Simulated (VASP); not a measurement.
ScCu2, 3 atoms in the cell. Symmetry: I4/mmm, No. 139, tetragonal system. The conventional cell has a = 3.232 Å, b = 3.232 Å, c = 8.213 Å, α = 90.00°, β = 90.00°, γ = 90.00°. Within 3.5 Å of Sc (site symmetry 4/mmm) lie 10 Cu at 2.68 to 2.69 Å and 4 Sc at 3.23 Å. Within 3.4 Å of Cu (site symmetry 4mm) lie 9 Cu at 2.61 to 3.23 Å and 5 Sc at 2.68 to 2.69 Å. 

```yaml
Program: VASP 6.6.1
Task: single point
Functional: PBEsol
Potentials_or_basis: VASP PAW PBE potentials, release 64 (Sc_sv, Cu)
Cutoff: 520 eV
k_mesh: 12 × 12 × 12
Occupations: methfessel-paxton, width 0.1 eV
Spin: no spin polarisation
Dipole_correction: no
Further_INCAR_settings: ALGO = Normal; EDIFF = 1e-06; NBANDS = 24
```

Potentials or basis: VASP PAW PBE potentials, release 64 (Sc_sv, Cu).

Command:

```bash
$ cat potpaw_PBE.64/Sc_sv/POTCAR potpaw_PBE.64/Cu/POTCAR > POTCAR
$ mpirun -np 1 vasp_std > vasp.out
```

Hardware: 1 thread of AMD EPYC (Zen 3), on a shared host.

Problem. Estimate the wall time of this run.

Solution. Run time: 7.1 min on 1 thread of AMD EPYC (Zen 3), with other jobs on the host, peak memory 0.29 GiB. Counts: scf iterations 14, k points 163.
